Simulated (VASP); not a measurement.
Runs of VASP 6.6.1 on SnO. Symmetry: Cmc2_1, No. 36, orthorhombic system. Conventional cell: a = 5.000 Å, b = 5.720 Å, c = 11.120 Å, α = 90.00°, β = 90.00°, γ = 90.00°. Within 2.8 Å of Sn (site symmetry m) lie 4 O at 2.15 to 2.53 Å. Within 2.6 Å of Sn (site symmetry m) lie 2 O at 1.99 Å. Within 2.4 Å of O (site symmetry 1) lie 1 O at 1.80 Å and 2 Sn at 1.99 to 2.15 Å. 

```csv
k mesh,gap on the mesh (eV),pressure (GPa),largest force (eV/Å)
4 × 4 × 2,none,10.1,8.92
1 × 1 × 1,-,16.0,6.85
2 × 2 × 1,(a),9.4,8.31
4 × 4 × 1,none,10.2,9.11
8 × 8 × 4,none,10.2,8.91
```

Alike in all rows: task single point; level PBE; potentials or basis VASP PAW PBE potentials, release 64 (Sn_d, O); no spin polarisation; cell as given; cutoff (eV) 520; smearing gaussian 0.1 eV.

Q: Estimate the missing entries.

A: (a) 0.03.

Caveats: some runs use coarse meshes; spin-orbit coupling is left out, which moves the levels of the heavy elements; forces of over 1 eV/Å act on the atoms, so gaps and moduli don't describe the material at rest; semilocal functionals underestimate gaps, and a narrow one can read as zero (at least some runs); the smearing spreads over this small gap (at least some runs); the stress differs along the axes, from -1 to 31 GPa (at least some runs).

A k mesh can miss the band edges, and the runs leave out spin-orbit coupling on Sn.

A gap of «none» marks levels without a gap at the run's occupations.

Timing: 5 timed runs behind this (PBE single point; inputs of 8 atoms) took 11 s to 4 min of wall time each (median 31 s), on one MPI rank of Intel Xeon 6975P-C (Granite Rapids). Launch command of the longest: `mpirun -np 1 vasp_std > vasp.out`. The hosts were shared with other jobs, which can slow a run.
